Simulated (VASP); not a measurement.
# BiTe (Fm-3m) in VASP: notebook

The runs below take BiTe through single point, with BLYP, HSE06.

All numbers are computed with VASP 6.6.1; they aren't measurements. Logs are shortened: lines on timing, memory, paths and dates and some standing lists are left out, and cuts for length are marked.

## Step 1: The cell of the first run

Symmetry: Fm-3m, No. 225, cubic system. Conventional cell: a = 6.513 Å, b = 6.513 Å, c = 6.513 Å, α = 90.00°, β = 90.00°, γ = 90.00°. Bi (site symmetry m-3m) has 6 Te at 3.26 Å within 4.3 Å. Within 4.3 Å of Te (site symmetry m-3m) lie 6 Bi at 3.26 Å.

## Step 2: Single point, BLYP

The input, INCAR:

```
SYSTEM = BiTe
PREC = Accurate ; ENCUT = 500
EDIFF = 1E-6 ; ISMEAR = -1
SIGMA = 0.02 ; LREAL = .FALSE.
LASPH = .TRUE. ; NELM = 120
ALGO = Normal ; ISIF = 2
LWAVE = .FALSE. ; LCHARG = .TRUE.
GGA = B5 ; ALDAX = 1.0
AGGAX = 1.0 ; AGGAC = 1.0
ALDAC = 0.0 ; LELF = .TRUE.
LVHAR = .TRUE. ; NBANDS = 18
GGA_COMPAT = .FALSE.
```

The input, KPOINTS:

```
Automatic mesh
0
G
  7 7 7
  0 0 0
```

The input, POSCAR:

```
BiTe
1.0
    0.0000000000      3.2564244654      3.2564244654
    3.2564244654      0.0000000000      3.2564244654
    3.2564244654      3.2564244654      0.0000000000
Bi Te
1 1
Direct
    0.0000000000      0.0000000000      0.0000000000
    0.5000000000      0.5000000000      0.5000000000
```

Potentials or basis: VASP PAW PBE potentials, release 64 (Bi_d, Te).

On the command line:

```
$ cat potpaw_PBE.64/Bi_d/POTCAR potpaw_PBE.64/Te/POTCAR > POTCAR
$ mpirun -np 1 vasp_std > vasp.out
```

OUTCAR:

```text
SYSTEM = BiTe
   PREC = Accurate
   ENCUT = 500
   EDIFF = 1E-6
   ISMEAR = -1
   LREAL = .FALSE.
   LASPH = .TRUE.
   NELM = 120
   ISIF = 2
   GGA = B5

 ion  position               nearest neighbor table
   1  0.000  0.000  0.000-   2 3.26   2 3.26   2 3.26   2 3.26   2 3.26   2 3.26
   2  0.500  0.500  0.500-   1 3.26   1 3.26   1 3.26   1 3.26   1 3.26   1 3.26

  LATTYP: Found a face centered cubic cell.
 ALAT       =     6.5128489308

  Lattice vectors:

 A1 = (   0.0000000000,   3.2564244654,   3.2564244654)
 A2 = (   3.2564244654,   0.0000000000,   3.2564244654)
 A3 = (   3.2564244654,   3.2564244654,   0.0000000000)

Analysis of symmetry for initial positions (statically):
=====================================================================
 Subroutine PRICEL returns:
 Original cell was already a primitive cell.

 Routine SETGRP: Setting up the symmetry group for a
 face centered cubic supercell.

 Subroutine GETGRP returns: Found 48 space group operations
 (whereof 48 operations were pure point group operations)
 out of a pool of 48 trial point group operations.

The static configuration has the point symmetry O_h .

Analysis of symmetry for dynamics (positions and initial velocities):
=====================================================================
 Subroutine PRICEL returns:
 Original cell was already a primitive cell.

 Routine SETGRP: Setting up the symmetry group for a
 face centered cubic supercell.

 Subroutine GETGRP returns: Found 48 space group operations
 (whereof 48 operations were pure point group operations)
 out of a pool of 48 trial point group operations.

The dynamic configuration has the point symmetry O_h .

 Subroutine INISYM returns: Found 48 space group operations
 (whereof 48 operations are pure point group operations),
 and found     1 'primitive' translations

----------------------------------------------------------------------------------------

                                     Primitive cell

  volume of cell :      69.0642

  direct lattice vectors                    reciprocal lattice vectors
     0.000000000  3.256424465  3.256424465    -0.153542637  0.153542637  0.153542637
     3.256424465  0.000000000  3.256424465     0.153542637 -0.153542637  0.153542637
     3.256424465  3.256424465  0.000000000     0.153542637  0.153542637 -0.153542637

  length of vectors
     4.605279644  4.605279644  4.605279644     0.265943649  0.265943649  0.265943649

  position of ions in fractional coordinates (direct lattice)
     0.000000000  0.000000000  0.000000000
     0.500000000  0.500000000  0.500000000

  ion indices of the primitive-cell ions
   primitive index   ion index
                 1           1
                 2           2

----------------------------------------------------------------------------------------

 KPOINTS: Automatic mesh

Automatic generation of k-mesh.
 Grid dimensions read from file:
 generate k-points for:    7    7    7

 Generating k-lattice:

  Cartesian coordinates                     Fractional coordinates (reciprocal lattice)
    -0.021934662  0.021934662  0.021934662     0.142857143  0.000000000  0.000000000
     0.021934662 -0.021934662  0.021934662     0.000000000  0.142857143  0.000000000
     0.021934662  0.021934662 -0.021934662     0.000000000  0.000000000  0.142857143

  Length of vectors
     0.037991950  0.037991950  0.037991950

  Shift w.r.t. Gamma in fractional coordinates (k-lattice)
     0.000000000  0.000000000  0.000000000

 Subroutine IBZKPT returns following result:
 ===========================================

 Found     20 irreducible k-points:

 Following reciprocal coordinates:
            Coordinates               Weight
  0.000000  0.000000  0.000000      1.000000
  0.142857  0.000000  0.000000      8.000000
  0.285714  0.000000  0.000000      8.000000
  0.428571  0.000000  0.000000      8.000000
  0.142857  0.142857  0.000000      6.000000
  0.285714  0.142857  0.000000     24.000000
[... 12 lines left out ...]
 -0.428571  0.428571  0.142857     24.000000
 -0.285714  0.428571  0.142857     24.000000
   k-points           NKPTS =     20   k-points in BZ     NKDIM =     20   number of bands    NBANDS=     18
   number of dos      NEDOS =    301   number of ions     NIONS =      2
   total plane-waves  NPLWV =  46656
   dimension x,y,z NGX =    36 NGY =   36 NGZ =   36
   dimension x,y,z NGXF=    72 NGYF=   72 NGZF=   72
   ions per type =               1   1
   NGX,Y,Z   is equivalent  to a cutoff of  13.00, 13.00, 13.00 a.u.
   NGXF,Y,Z  is equivalent  to a cutoff of  25.99, 25.99, 25.99 a.u.
 SYSTEM =  BiTe
   PREC   = accura    normal or accurate (medium, high low for compatibility)
   ISTART =      0    job   : 0-new  1-cont  2-samecut
   ICHARG =      2    charge: 1-file 2-atom 10-const
   ISPIN  =      1    spin polarized calculation?
   LNONCOLLINEAR =      F non collinear calculations
   LSORBIT =      F    spin-orbit coupling
   LASPH  =      T    aspherical Exc in radial PAW
   ENCUT  =  500.0 eV  36.75 Ry    6.06 a.u.   8.40  8.40  8.40*2*pi/ulx,y,z
   NELM   =    120;   NELMIN=  2; NELMDL= -5     # of ELM steps
   EDIFF  = 0.1E-05   stopping-criterion for ELM
   LREAL  =      F    real-space projection
   EDIFFG = 0.1E-04   stopping-criterion for IOM
   NSW    =      0    number of steps for IOM
   IBRION =     -1    ionic relax: 0-MD 1-quasi-New 2-CG
   NFREE  =      0    steps in history (QN), initial steepest desc. (CG)
   ISIF   =      2    stress and relaxation
   ISYM   =      2    0-nonsym 1-usesym 2-fastsym
   POTIM  = 0.5000    time-step for ionic-motion
   TEBEG  =    0.0;   TEEND  =   0.0 temperature during run
   PSTRESS=    0.0 pullay stress
   NELECT =      21.0000    total number of electrons
   NUPDOWN=      -1.0000    fix difference up-down
   EMIN   =  10.00;   EMAX   =-10.00  energy-range for DOS
   EFERMI =   0.00;   METHOD = LEGACY
   ISMEAR =    -1;   SIGMA  =   0.02  broadening in eV -4-tet -1-fermi 0-gaus
   EFERMI_NEDOS =   21; number of points for ismear=-14 and -15
   IALGO  =     38    algorithm
   IMIX   =      4    mixing-type and parameters
     AMIX     =   0.40;   BMIX     =  1.00
     AMIX_MAG =   1.60;   BMIX_MAG =  1.00
  volume/ion in A,a.u.               =      34.53       233.03
  Fermi-wavevector in a.u.,A,eV,Ry     =   1.100855  2.080315 16.488662  1.211882
  Thomas-Fermi vector in A             =   2.237273
   LORBIT       =      0    0 simple, 1 ext, 2 COOP (PROOUT), +10 PAW based schemes
   GGA     = B5    functional components
   LHFCALC =     F    Hartree Fock is set to
   AEXX    =    0.0000 exact exchange contribution
   IVDW    =     0    specifies the selected vdW correction
   LEPSILON=     F    determine dielectric tensor
   LRPA    =     F    only Hartree local field effects (RPA)
 non-spin polarized calculation
  energy-cutoff  :      500.00
  volume of cell :       69.06
 maximum number of plane-waves:      1807
 NGX is ok and might be reduce to    36

 number of electron      20.9999995 magnetization

 Free energy of the ion-electron system (eV)
  ---------------------------------------------------
  ext. energy  EPLUGINS =         0.00000000
  ---------------------------------------------------
  free energy    TOTEN  =        -5.83439034 eV

  energy without entropy =       -5.82939216  energy(sigma->0) =       -5.83189125

 E-fermi :   6.9130     XC(G=0):  -8.7139

 val. band max:        6.9029803919   @ k =  -0.4286   0.1429   0.0000
 cond. band min:       6.9170816657   @ k =  -0.4286   0.1429   0.0000
 fundamental gap:      0.0141012739
 Fermi energy:         6.9129535340

 k-point     1 :       0.0000    0.0000    0.0000
  band No.  band energies     occupation
      1     -16.1951      2.00000
      2     -16.1951      2.00000
      3     -16.1886      2.00000
      4     -16.1886      2.00000
      5     -16.1886      2.00000
      6      -6.5231      2.00000
[... 10 lines left out ...]
     17      13.3114      0.00000
     18      13.6864      0.00000

 k-point     2 :       0.1429    0.0000    0.0000
  band No.  band energies     occupation
      1     -16.1956      2.00000
      2     -16.1956      2.00000
      3     -16.1882      2.00000
      4     -16.1876      2.00000
      5     -16.1876      2.00000
      6      -6.3477      2.00000
[... 10 lines left out ...]
     17      14.3629      0.00000
     18      14.6180      0.00000

 k-point     3 :       0.2857    0.0000    0.0000
  band No.  band energies     occupation
      1     -16.1973      2.00000
      2     -16.1973      2.00000
      3     -16.1875      2.00000
      4     -16.1850      2.00000
      5     -16.1850      2.00000
      6      -5.8321      2.00000
[... 10 lines left out ...]
     17      16.2569      0.00000
     18      16.6602      0.00000

 k-point     4 :       0.4286    0.0000    0.0000
  band No.  band energies     occupation
      1     -16.1987      2.00000
      2     -16.1987      2.00000
      3     -16.1869      2.00000
      4     -16.1828      2.00000
      5     -16.1828      2.00000
      6      -5.0185      2.00000
[... 10 lines left out ...]
     17      15.6490      0.00000
     18      16.9310      0.00000

 k-point     5 :       0.1429    0.1429    0.0000
  band No.  band energies     occupation
      1     -16.1972      2.00000
      2     -16.1943      2.00000
      3     -16.1891      2.00000
      4     -16.1868      2.00000
      5     -16.1868      2.00000
      6      -6.2923      2.00000
[... 10 lines left out ...]
     17      13.6710      0.00000
     18      13.8973      0.00000

 k-point     6 :       0.2857    0.1429    0.0000
  band No.  band energies     occupation
      1     -16.1993      2.00000
      2     -16.1946      2.00000
      3     -16.1889      2.00000
      4     -16.1850      2.00000
      5     -16.1845      2.00000
      6      -5.9011      2.00000
[... 10 lines left out ...]
     17      14.8622      0.00000
     18      15.0311      0.00000

 k-point     7 :       0.4286    0.1429    0.0000
  band No.  band energies     occupation
      1     -16.2005      2.00000
      2     -16.1964      2.00000
      3     -16.1873      2.00000
      4     -16.1836      2.00000
      5     -16.1823      2.00000
      6      -5.2099      2.00000
[... 10 lines left out ...]
     17      15.6368      0.00000
     18      16.5833      0.00000

 k-point     8 :      -0.4286    0.1429    0.0000
  band No.  band energies     occupation
      1     -16.1999      2.00000
      2     -16.1979      2.00000
      3     -16.1861      2.00000
      4     -16.1831      2.00000
      5     -16.1823      2.00000
      6      -4.6233      2.00000
[... 10 lines left out ...]
     17      16.3493      0.00000
     18      17.4227      0.00000
[... 145 lines left out ...]
     17      17.2771      0.00000
     18      17.2951      0.00000

 k-point    16 :      -0.4286    0.4286    0.0000
  band No.  band energies     occupation
      1     -16.2067      2.00000
      2     -16.1920      2.00000
      3     -16.1905      2.00000
      4     -16.1798      2.00000
      5     -16.1795      2.00000
      6      -4.7405      2.00000
[... 10 lines left out ...]
     17      16.3968      0.00000
     18      16.9181      0.00000

 k-point    17 :       0.4286    0.2857    0.1429
  band No.  band energies     occupation
      1     -16.2011      2.00000
      2     -16.1948      2.00000
      3     -16.1885      2.00000
      4     -16.1830      2.00000
      5     -16.1829      2.00000
      6      -5.4373      2.00000
[... 10 lines left out ...]
     17      15.5527      0.00000
     18      15.9396      0.00000

 k-point    18 :      -0.4286    0.2857    0.1429
  band No.  band energies     occupation
      1     -16.2017      2.00000
      2     -16.1960      2.00000
      3     -16.1864      2.00000
      4     -16.1837      2.00000
      5     -16.1811      2.00000
      6      -4.7396      2.00000
[... 10 lines left out ...]
     17      16.0854      0.00000
     18      17.4129      0.00000

 k-point    19 :      -0.4286    0.4286    0.1429
  band No.  band energies     occupation
      1     -16.2050      2.00000
      2     -16.1932      2.00000
      3     -16.1892      2.00000
      4     -16.1816      2.00000
      5     -16.1795      2.00000
      6      -4.7540      2.00000
[... 10 lines left out ...]
     17      16.9314      0.00000
     18      17.3381      0.00000

 k-point    20 :      -0.2857    0.4286    0.1429
  band No.  band energies     occupation
      1     -16.2035      2.00000
      2     -16.1949      2.00000
      3     -16.1865      2.00000
      4     -16.1840      2.00000
      5     -16.1796      2.00000
      6      -4.3566      2.00000
[... 10 lines left out ...]
     17      16.3720      0.00000
     18      17.1429      0.00000

------------------------ aborting loop because EDIFF is reached ----------------------------------------

  FORCE on cell =-STRESS in cart. coord.  units (eV):
  Direction    XX          YY          ZZ          XY          YZ          ZX
  --------------------------------------------------------------------------------------
  -------------------------------------------------------------------------------------
  Total        1.5338175      1.5338175      1.5338175      0.0000000      0.0000000      0.0000000
  in kB       35.5820721     35.5820721     35.5820721      0.0000000      0.0000000      0.0000000
  external PRESSURE =      35.5820721 kB  Pullay stress =       0.0000000 kB

 VOLUME and BASIS-vectors are now :
 -----------------------------------------------------------------------------
  energy-cutoff  :      500.00
  volume of cell :       69.06
      direct lattice vectors                 reciprocal lattice vectors
     0.000000000  3.256424465  3.256424465    -0.153542637  0.153542637  0.153542637
     3.256424465  0.000000000  3.256424465     0.153542637 -0.153542637  0.153542637
     3.256424465  3.256424465  0.000000000     0.153542637  0.153542637 -0.153542637

 POSITION                                       TOTAL-FORCE (eV/Angst)
 -----------------------------------------------------------------------------------
      0.00000      0.00000      0.00000         0.000000      0.000000     -0.000000
      3.25642      3.25642      3.25642         0.000000      0.000000      0.000000
 -----------------------------------------------------------------------------------
    total drift:                               -0.000000      0.000000      0.000000

  FREE ENERGIE OF THE ION-ELECTRON SYSTEM (eV)
  ---------------------------------------------------
  free  energy   TOTEN  =        -5.8343903414 eV

  energy  without entropy=       -5.8293921565  energy(sigma->0) =       -5.83189125
```

It took 34 s on 1 thread of Intel Xeon 8481C, shared host; peak memory 0.21 GiB.

Results:

| Item | Value |
| --- | --- |
| Free energy | -5.8344 eV |
| Pressure | 3.6 GPa |
| Band gap on the k mesh | zero (an odd number of electrons rules out a gap without spin polarisation) |

Caveat: the cell stands under pressure; the PAW data sets were made with another functional, which shifts forces and pressure a little; spin-orbit coupling is left out, which moves the levels of the heavy elements; an odd number of electrons without spin polarisation forces a metal; a magnetic or distorted state may lie lower.

## Step 3: Single point, HSE06

This run uses another cell than the first one, of 33.86 Å³/atom.

The input, POSCAR:

```
BiTe
1.0
    0.0000000000      3.2350000000      3.2350000000
    3.2350000000      0.0000000000      3.2350000000
    3.2350000000      3.2350000000      0.0000000000
Bi Te
1 1
Direct
    0.0000000000      0.0000000000      0.0000000000
    0.5000000000      0.5000000000      0.5000000000
```

The input, INCAR.step1:

```
PREC = Accurate ; ENCUT = 520
EDIFF = 1E-5 ; ISMEAR = -1
SIGMA = 0.05 ; LREAL = False
LASPH = True ; NELM = 80
ALGO = Normal ; ISIF = 2
LWAVE = True ; LCHARG = False
NBANDS = 18 ; GGA = PE
KPAR = 4
```

The input, INCAR.step2:

```
PREC = Accurate ; ENCUT = 520
EDIFF = 1E-6 ; ISMEAR = -1
SIGMA = 0.05 ; LREAL = False
LASPH = True ; NELM = 80
ALGO = Normal ; ISIF = 2
LWAVE = False ; LCHARG = False
GGA = PE ; LHFCALC = True
HFSCREEN = 0.2079 ; PRECFOCK = Normal
NBANDS = 18 ; ISTART = 1
KPAR = 4
```

The input, KPOINTS:

```
Automatic mesh
0
Gamma
  6 6 6
```

Potentials or basis: VASP PAW PBE potentials, release 64 (Bi_d, Te).

On the command line:

```
$ cat potpaw_PBE.64/Bi_d/POTCAR potpaw_PBE.64/Te/POTCAR > POTCAR
$ cp INCAR.step1 INCAR
$ mpirun -np 4 vasp_std > vasp.out
$ cp INCAR.step2 INCAR
$ mpirun -np 4 vasp_std > vasp.out
```

Wall time 47 min (4 MPI ranks of Oxide Virtual Turin-like, shared host); peak memory 0.32 GiB.

Results (log left out):

```
Free energy            : -8.6053 eV
Pressure               : -1.0 GPa
Band gap on the k mesh : zero (an odd number of electrons rules out a gap without spin polarisation)
```

Levels at points of the mesh, in eV from the Fermi level:
| k point | band 7 | band 8 | band 9 | band 10 | band 11 | band 12 | band 13 | band 14 |
| --- | --- | --- | --- | --- | --- | --- | --- | --- |
| (0.00, 0.00, 0.00) | -8.76 | -2.92 | -2.92 | -2.92 | 2.59 | 2.59 | 2.59 | 5.13 |
| (0.50, 0.00, 0.00) | -12.31 | -2.20 | -2.20 | -1.73 | -0.77 | -0.59 | -0.59 | 7.98 |
| (0.50, 0.50, 0.00) | -10.84 | -6.39 | -4.56 | -4.56 | 2.55 | 4.17 | 4.17 | 5.67 |

Caveat: the PAW data sets were made with another functional, which shifts forces and pressure a little; spin-orbit coupling is left out, which moves the levels of the heavy elements; an odd number of electrons without spin polarisation forces a metal; a magnetic or distorted state may lie lower.

The gap in the log of VASP goes by the Fermi energy; the results here count the filled bands.